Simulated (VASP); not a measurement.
Set up this calculation in VASP 6.6.1, as the native input.

* Task: relaxation of cell and atoms
* Functional: PBEsol
* Potentials or basis: VASP PAW PBE potentials, release 64 (Cd, Ga_d, H)
* Cutoff: 600 eV
* k mesh: 6 × 6 × 4
* Occupations: fermi-dirac, width 0.03 eV
* Spin: no spin polarisation
* Dipole correction: no
* Further INCAR settings: ALGO = Normal; EDIFF = 1e-06; IBRION = 2; EDIFFG = -0.01; NSW = 100; ISIF = 3

The structure of CdGaH5 lies in POSCAR:

```
CdGaH5
1.0
    3.6368502600      0.0000000000      0.0000000000
    0.0000000000      3.6368502600      0.0000000000
    0.0000000000      0.0000000000      6.3367936500
Cd Ga H
1 1 5
Direct
    0.0000000000      0.0000000000      0.5000000000
    0.5000000000      0.5000000000      0.0000000000
    0.0000000000      0.0000000000      0.0000000000
    0.5000000000      0.0000000000      0.7047851500
    0.0000000000      0.5000000000      0.7047851500
    0.5000000000      0.0000000000      0.2952148500
    0.0000000000      0.5000000000      0.2952148500
```

The input as run:

INCAR

```
SYSTEM = CdGaH5
PREC = Accurate
ENCUT = 600
EDIFF = 1E-6
ISMEAR = -1
SIGMA = 0.03
LREAL = .FALSE.
LASPH = .TRUE.
NELM = 80
ALGO = Normal
ISIF = 3
LWAVE = .FALSE.
LCHARG = .FALSE.
GGA = PS
IBRION = 2
NSW = 100
EDIFFG = -0.01
```

KPOINTS

```
Automatic mesh
0
G
  6 6 4
  0 0 0
```

Potentials or basis: VASP PAW PBE potentials, release 64 (Cd, Ga_d, H).

Command:

```bash
$ cat potpaw_PBE.64/Cd/POTCAR potpaw_PBE.64/Ga_d/POTCAR potpaw_PBE.64/H/POTCAR > POTCAR
$ mpirun -np 1 vasp_std > vasp.out
```

It gave:

```yaml
Relaxed_volume: 8.11 Å³/atom
Relaxed_cell: a = 3.078 Å, b = 3.078 Å, c = 5.989 Å, α = 90.00°, β = 90.00°, γ = 90.00°
Space_group_after_relaxing_to_0.1_Å: P4/mmm (No. 123)
Energy_gained_by_relaxing: 221.9 meV/atom
Ionic_steps: 23
Pressure_after_relaxing: 0.0 GPa
Largest_force_after_relaxing: 0.005 eV/Å
Band_gap_on_the_k_mesh: zero (bands 15 and 16 overlap by 4.40 eV)
```

Caveat: the volume moved by over 15 % at a fixed basis, so the end points are rough; the PAW data sets were made with another functional, which shifts forces and pressure a little.

Run time: 14 min on 1 thread of Intel(R) Xeon(R) Platinum 8488C (Sapphire Rapids), on a shared host, peak memory 0.27 GiB.
